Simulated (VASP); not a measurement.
# BiS7 (R-3) in VASP: single point with PBE

Aim: the single point of BiS7 with PBE.

All numbers are computed with VASP 6.6.1; they aren't measurements. Logs are shortened: lines on timing, memory, paths and dates and some standing lists are left out, and cuts for length are marked.

## 1. The cell of the first run

The structure is trigonal, space group R-3 (No. 148). The conventional cell has a = 7.066 Å, b = 7.066 Å, c = 14.208 Å, α = 90.00°, β = 90.00°, γ = 120.00°. Bi (site symmetry -3) has 12 S at 2.82 to 3.69 Å within 3.7 Å. Within 2.7 Å of S (site symmetry 1) lie 1 S at 2.00 Å. S (site symmetry -3) has 6 S at 2.90 Å within 3.8 Å.

The cell was generated, and may not be a known phase.

## 2. Single point, PBE

File INCAR:

```
SYSTEM = BiS7
ALGO = Normal ; EDIFF = 1E-6
ENCUT = 500 ; GGA = PE
GGA_COMPAT = .FALSE. ; ISIF = 2
ISMEAR = 0 ; LASPH = .TRUE.
LCHARG = .FALSE. ; LREAL = .FALSE.
LWAVE = .FALSE. ; NBANDS = 38
NELM = 120 ; PREC = Accurate
SIGMA = 0.1
```

File KPOINTS:

```
k-points
0
G
  3 3 3
  0 0 0
```

File POSCAR:

```
BiS7
1.0
    3.5328579082      2.0396964643      4.7360430373
   -3.5328579082      2.0396964643      4.7360430373
    0.0000000000     -4.0793929286      4.7360430373
Bi S
1 7
Direct
    0.5000000000      0.5000000000      0.5000000000
    0.0303395630      0.6590244325      0.4566535956
    0.4566535956      0.0303395630      0.6590244325
    0.6590244325      0.4566535956      0.0303395630
    0.9696604370      0.3409755675      0.5433464044
    0.5433464044      0.9696604370      0.3409755675
    0.3409755675      0.5433464044      0.9696604370
    0.0000000000      0.0000000000      0.0000000000
```

Potentials or basis: VASP PAW PBE potentials, release 64 (Bi_d, S).

Started as:

```console
> cat potpaw_PBE.64/Bi_d/POTCAR potpaw_PBE.64/S/POTCAR > POTCAR
> mpirun -np 1 vasp_std > vasp.out
```

OUTCAR:

```text
SYSTEM = BiS7
   EDIFF = 1E-6
   ENCUT = 500
   GGA = PE
   ISIF = 2
   ISMEAR = 0
   LASPH = .TRUE.
   LREAL = .FALSE.
   NELM = 120
   PREC = Accurate

 ion  position               nearest neighbor table
   1  0.500  0.500  0.500-   4 2.82   7 2.82   6 2.82   3 2.82   2 2.82   5 2.82
   2  0.030  0.659  0.457-   5 2.00   1 2.82
   3  0.457  0.030  0.659-   6 2.00   1 2.82
   4  0.659  0.457  0.030-   7 2.00   1 2.82
   5  0.970  0.341  0.543-   2 2.00   1 2.82
   6  0.543  0.970  0.341-   3 2.00   1 2.82
   7  0.341  0.543  0.970-   4 2.00   1 2.82
   8  0.000  0.000  0.000-

  LATTYP: Found a trigonal (rhomboedric) cell.
 ALAT       =     6.2507239834
 COS(alpha) =     0.3611164697

  Lattice vectors:

 A1 = (   3.5328579082,   2.0396964643,   4.7360430373)
 A2 = (  -3.5328579082,   2.0396964643,   4.7360430373)
 A3 = (   0.0000000000,  -4.0793929286,   4.7360430373)

Analysis of symmetry for initial positions (statically):
=====================================================================
 Subroutine PRICEL returns:
 Original cell was already a primitive cell.

 Routine SETGRP: Setting up the symmetry group for a
 trigonal (rhombohedral) supercell.

 Subroutine GETGRP returns: Found  6 space group operations
 (whereof  6 operations were pure point group operations)
 out of a pool of 12 trial point group operations.

The static configuration has the point symmetry S_6 .

Analysis of symmetry for dynamics (positions and initial velocities):
=====================================================================
 Subroutine PRICEL returns:
 Original cell was already a primitive cell.

 Routine SETGRP: Setting up the symmetry group for a
 trigonal (rhombohedral) supercell.

 Subroutine GETGRP returns: Found  6 space group operations
 (whereof  6 operations were pure point group operations)
 out of a pool of 12 trial point group operations.

The dynamic configuration has the point symmetry S_6 .

 Subroutine INISYM returns: Found  6 space group operations
 (whereof  6 operations are pure point group operations),
 and found     1 'primitive' translations

----------------------------------------------------------------------------------------

                                     Primitive cell

  volume of cell :     204.7664

  direct lattice vectors                    reciprocal lattice vectors
     3.532857908  2.039696464  4.736043037     0.141528477  0.081711504  0.070382243
    -3.532857908  2.039696464  4.736043037    -0.141528477  0.081711504  0.070382243
     0.000000000 -4.079392929  4.736043037     0.000000000 -0.163423009  0.070382243

  length of vectors
     6.250723983  6.250723983  6.250723983     0.177934651  0.177934651  0.177934651

  position of ions in fractional coordinates (direct lattice)
     0.500000000  0.500000000  0.500000000
     0.030339563  0.659024432  0.456653596
     0.456653596  0.030339563  0.659024432
     0.659024432  0.456653596  0.030339563
     0.969660437  0.340975568  0.543346404
     0.543346404  0.969660437  0.340975568
     0.340975568  0.543346404  0.969660437
     0.000000000  0.000000000  0.000000000

  ion indices of the primitive-cell ions
   primitive index   ion index
                 1           1
                 2           2
                 3           3
                 4           4
                 5           5
                 6           6
                 7           7
                 8           8

----------------------------------------------------------------------------------------

 KPOINTS: k-points

Automatic generation of k-mesh.
 Grid dimensions read from file:
 generate k-points for:    3    3    3

 Generating k-lattice:

  Cartesian coordinates                     Fractional coordinates (reciprocal lattice)
     0.047176159  0.027237168  0.023460748     0.333333333 -0.000000000  0.000000000
    -0.047176159  0.027237168  0.023460748    -0.000000000  0.333333333  0.000000000
     0.000000000 -0.054474336  0.023460748     0.000000000  0.000000000  0.333333333

  Length of vectors
     0.059311550  0.059311550  0.059311550

  Shift w.r.t. Gamma in fractional coordinates (k-lattice)
     0.000000000  0.000000000  0.000000000

 Subroutine IBZKPT returns following result:
 ===========================================

 Found      6 irreducible k-points:

 Following reciprocal coordinates:
            Coordinates               Weight
  0.000000  0.000000  0.000000      1.000000
  0.333333  0.000000  0.000000      6.000000
  0.333333  0.333333  0.000000      6.000000
 -0.333333  0.333333  0.000000      6.000000
  0.333333  0.333333  0.333333      2.000000
 -0.333333  0.333333  0.333333      6.000000
   k-points           NKPTS =      6   k-points in BZ     NKDIM =      6   number of bands    NBANDS=     38
   number of dos      NEDOS =    301   number of ions     NIONS =      8
   total plane-waves  NPLWV = 110592
   dimension x,y,z NGX =    48 NGY =   48 NGZ =   48
   dimension x,y,z NGXF=    96 NGYF=   96 NGZF=   96
   ions per type =               1   7
   NGX,Y,Z   is equivalent  to a cutoff of  12.77, 12.77, 12.77 a.u.
   NGXF,Y,Z  is equivalent  to a cutoff of  25.53, 25.53, 25.53 a.u.
 SYSTEM =  BiS7
   PREC   = accura    normal or accurate (medium, high low for compatibility)
   ISTART =      0    job   : 0-new  1-cont  2-samecut
   ICHARG =      2    charge: 1-file 2-atom 10-const
   ISPIN  =      1    spin polarized calculation?
   LNONCOLLINEAR =      F non collinear calculations
   LSORBIT =      F    spin-orbit coupling
   LASPH  =      T    aspherical Exc in radial PAW
   ENCUT  =  500.0 eV  36.75 Ry    6.06 a.u.  11.40 11.40 11.40*2*pi/ulx,y,z
   NELM   =    120;   NELMIN=  2; NELMDL= -5     # of ELM steps
   EDIFF  = 0.1E-05   stopping-criterion for ELM
   LREAL  =      F    real-space projection
   EDIFFG = 0.1E-04   stopping-criterion for IOM
   NSW    =      0    number of steps for IOM
   IBRION =     -1    ionic relax: 0-MD 1-quasi-New 2-CG
   NFREE  =      0    steps in history (QN), initial steepest desc. (CG)
   ISIF   =      2    stress and relaxation
   ISYM   =      2    0-nonsym 1-usesym 2-fastsym
   POTIM  = 0.5000    time-step for ionic-motion
   TEBEG  =    0.0;   TEEND  =   0.0 temperature during run
   PSTRESS=    0.0 pullay stress
   NELECT =      57.0000    total number of electrons
   NUPDOWN=      -1.0000    fix difference up-down
   EMIN   =  10.00;   EMAX   =-10.00  energy-range for DOS
   EFERMI =   0.00;   METHOD = LEGACY
   ISMEAR =     0;   SIGMA  =   0.10  broadening in eV -4-tet -1-fermi 0-gaus
   EFERMI_NEDOS =   21; number of points for ismear=-14 and -15
   IALGO  =     38    algorithm
   IMIX   =      4    mixing-type and parameters
     AMIX     =   0.40;   BMIX     =  1.00
     AMIX_MAG =   1.60;   BMIX_MAG =  1.00
  volume/ion in A,a.u.               =      25.60       172.73
  Fermi-wavevector in a.u.,A,eV,Ry     =   1.068924  2.019974 15.546003  1.142599
  Thomas-Fermi vector in A             =   2.204588
   LORBIT       =      0    0 simple, 1 ext, 2 COOP (PROOUT), +10 PAW based schemes
   GGA     = PE    functional components
   LHFCALC =     F    Hartree Fock is set to
   AEXX    =    0.0000 exact exchange contribution
   IVDW    =     0    specifies the selected vdW correction
   LEPSILON=     F    determine dielectric tensor
   LRPA    =     F    only Hartree local field effects (RPA)
 non-spin polarized calculation
 Gauss-broadening in eV      SIGMA  =   0.10
  energy-cutoff  :      500.00
  volume of cell :      204.77
 maximum number of plane-waves:      5229
 NGX is ok and might be reduce to    48

 number of electron      57.0000001 magnetization

 Free energy of the ion-electron system (eV)
  ---------------------------------------------------
  ext. energy  EPLUGINS =         0.00000000
  ---------------------------------------------------
  free energy    TOTEN  =       -30.36192147 eV

  energy without entropy =      -30.34045722  energy(sigma->0) =      -30.35118935

 E-fermi :   3.6044     XC(G=0):  -8.7314

 val. band max:        3.5285798701   @ k =  -0.3333   0.3333   0.0000
 cond. band min:       3.6375373969   @ k =   0.3333   0.3333   0.0000
 fundamental gap:      0.1089575268
 Fermi energy:         3.6044038782

 k-point     1 :       0.0000    0.0000    0.0000
  band No.  band energies     occupation
      1     -19.6561      2.00000
      2     -19.6561      2.00000
      3     -19.6342      2.00000
      4     -19.6342      2.00000
      5     -19.6246      2.00000
      6     -12.4934      2.00000
[... 30 lines left out ...]
     37       7.8652      0.00000
     38       9.4237      0.00000

 k-point     2 :       0.3333    0.0000    0.0000
  band No.  band energies     occupation
      1     -19.6561      2.00000
      2     -19.6549      2.00000
      3     -19.6342      2.00000
      4     -19.6338      2.00000
      5     -19.6246      2.00000
      6     -12.2916      2.00000
[... 30 lines left out ...]
     37       7.5875      0.00000
     38       9.5591      0.00000

 k-point     3 :       0.3333    0.3333    0.0000
  band No.  band energies     occupation
      1     -19.6555      2.00000
      2     -19.6543      2.00000
      3     -19.6341      2.00000
      4     -19.6336      2.00000
      5     -19.6245      2.00000
      6     -12.2127      2.00000
[... 30 lines left out ...]
     37       7.3230      0.00000
     38       8.8550      0.00000

 k-point     4 :      -0.3333    0.3333    0.0000
  band No.  band energies     occupation
      1     -19.6555      2.00000
      2     -19.6543      2.00000
      3     -19.6341      2.00000
      4     -19.6337      2.00000
      5     -19.6245      2.00000
      6     -12.0390      2.00000
[... 30 lines left out ...]
     37       7.3615      0.00000
     38       9.2088      0.00000

 k-point     5 :       0.3333    0.3333    0.3333
  band No.  band energies     occupation
      1     -19.6543      2.00000
      2     -19.6543      2.00000
      3     -19.6337      2.00000
      4     -19.6337      2.00000
      5     -19.6244      2.00000
      6     -12.2985      2.00000
[... 30 lines left out ...]
     37       7.0991      0.00000
     38      10.2656      0.00000

 k-point     6 :      -0.3333    0.3333    0.3333
  band No.  band energies     occupation
      1     -19.6543      2.00000
      2     -19.6543      2.00000
      3     -19.6337      2.00000
      4     -19.6337      2.00000
      5     -19.6244      2.00000
      6     -12.0828      2.00000
[... 30 lines left out ...]
     37       7.1477      0.00000
     38       9.2020      0.00000

------------------------ aborting loop because EDIFF is reached ----------------------------------------

  FORCE on cell =-STRESS in cart. coord.  units (eV):
  Direction    XX          YY          ZZ          XY          YZ          ZX
  --------------------------------------------------------------------------------------
  -------------------------------------------------------------------------------------
  Total       -0.3217473     -0.3217473     -0.4982479     -0.0000015      0.0000000     -0.0000000
  in kB       -2.5174847     -2.5174847     -3.8984995     -0.0000117      0.0000000     -0.0000000
  external PRESSURE =      -2.9778230 kB  Pullay stress =       0.0000000 kB

 VOLUME and BASIS-vectors are now :
 -----------------------------------------------------------------------------
  energy-cutoff  :      500.00
  volume of cell :      204.77
      direct lattice vectors                 reciprocal lattice vectors
     3.532857908  2.039696464  4.736043037     0.141528477  0.081711504  0.070382243
    -3.532857908  2.039696464  4.736043037    -0.141528477  0.081711504  0.070382243
     0.000000000 -4.079392929  4.736043037     0.000000000 -0.163423009  0.070382243

 POSITION                                       TOTAL-FORCE (eV/Angst)
 -----------------------------------------------------------------------------------
      0.00000      0.00000      7.10406        -0.000000      0.000000      0.000000
     -2.22105     -0.45678      5.42759         0.069009     -0.097817     -0.097727
      1.50611     -1.69510      5.42759         0.050208      0.108672     -0.097727
      0.71495      2.15188      5.42759        -0.119216     -0.010855     -0.097727
      2.22105      0.45678      8.78054        -0.069009      0.097817      0.097727
     -1.50611      1.69510      8.78054        -0.050208     -0.108672      0.097727
     -0.71495     -2.15188      8.78054         0.119216      0.010855      0.097727
      0.00000      0.00000      0.00000        -0.000000      0.000000      0.000000
 -----------------------------------------------------------------------------------
    total drift:                               -0.000000      0.000000     -0.000000

  FREE ENERGIE OF THE ION-ELECTRON SYSTEM (eV)
  ---------------------------------------------------
  free  energy   TOTEN  =       -30.3619214725 eV

  energy  without entropy=      -30.3404572232  energy(sigma->0) =      -30.35118935
```

Run time: 43 s. Hardware: 1 thread of Intel Xeon 8481C, shared host; peak memory 0.33 GiB.

What came out:

- Free energy: -30.3619 eV
- Pressure: -0.3 GPa
- Largest force: 0.155 eV/Å
- Band gap on the k mesh: zero (an odd number of electrons rules out a gap without spin polarisation)

Forces in eV/Å, atoms in the order of the input:
```
Bi   0.000  0.000  0.000
S    0.069 -0.098 -0.098
S    0.050  0.109 -0.098
S   -0.119 -0.011 -0.098
S   -0.069  0.098  0.098
S   -0.050 -0.109  0.098
S    0.119  0.011  0.098
S    0.000  0.000  0.000
```

Stress tensor (GPa, compression positive):
```
-0.25  0.00  0.00
 0.00 -0.25  0.00
 0.00  0.00 -0.39
```

Levels at points of the mesh, in eV from the Fermi level:
```csv
k point,band 25,band 26,band 27,band 28,band 29,band 30,band 31,band 32
"(0.00, 0.00, 0.00)",-1.37,-1.20,-0.50,-0.50,0.06,0.06,0.50,1.98
```

Caveat: the k points lie up to 0.37 Å⁻¹ apart, too coarse for converged energies and pressures of a metal; spin-orbit coupling is left out, which moves the levels of the heavy elements; an odd number of electrons without spin polarisation forces a metal; a magnetic or distorted state may lie lower.

The gap in the log of VASP goes by the Fermi energy; the results here count the filled bands.